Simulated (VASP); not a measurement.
Set up this calculation in VASP 6.6.1, as the native input.

```
Task                   : single point
Functional             : PBE
Potentials or basis    : VASP PAW PBE potentials, release 64 (F)
Cutoff                 : 600 eV
k mesh                 : 18 × 18 × 18
Occupations            : fermi-dirac, width 0.08 eV
Spin                   : no spin polarisation
Dipole correction      : no
Further INCAR settings : ALGO = Normal; EDIFF = 1e-06; NBANDS = 10
```

The structure of F lies in POSCAR:

```
F
1.0
    0.0000000000      1.7220355371      1.7220355371
    1.7220355371      0.0000000000      1.7220355371
    1.7220355371      1.7220355371      0.0000000000
F
1
Direct
    0.0000000000      0.0000000000      0.0000000000
```

One way to write it, as run:

INCAR

```
SYSTEM = F
ALGO     = Normal         ! electronic algorithm
EDIFF    = 1E-6           ! SCF threshold, eV
ENCUT    = 600            ! plane-wave cutoff, eV
GGA      = PE             ! functional
GGA_COMPAT= .FALSE.      
ISIF     = 2              ! what is computed and relaxed
ISMEAR   = -1             ! smearing method
LASPH    = .TRUE.         ! aspherical terms in the spheres
LCHARG   = .FALSE.        ! write CHGCAR
LREAL    = .FALSE.        ! projectors in reciprocal space
LWAVE    = .FALSE.        ! write WAVECAR
NBANDS   = 10             ! bands
NELM     = 120            ! most SCF steps
PREC     = Accurate       ! precision mode
SIGMA    = 0.08           ! smearing width, eV
```

KPOINTS

```
k-points
0
G
  18 18 18
  0 0 0
```

Potentials or basis: VASP PAW PBE potentials, release 64 (F).

Launch:

```bash
$ cat potpaw_PBE.64/F/POTCAR > POTCAR
$ mpirun -np 1 vasp_std > vasp.out
```

It gave:

```yaml
Pressure: -0.6 GPa
Band_gap_on_the_k_mesh: zero (an odd number of electrons rules out a gap without spin polarisation)
```

Caveat: the nearest neighbours stand farther apart than a usual bond; an odd number of electrons without spin polarisation forces a metal; a magnetic or distorted state may lie lower.

Wall time 12 s on 1 thread of Intel Xeon 8481C (shared host), peak memory 0.13 GiB.
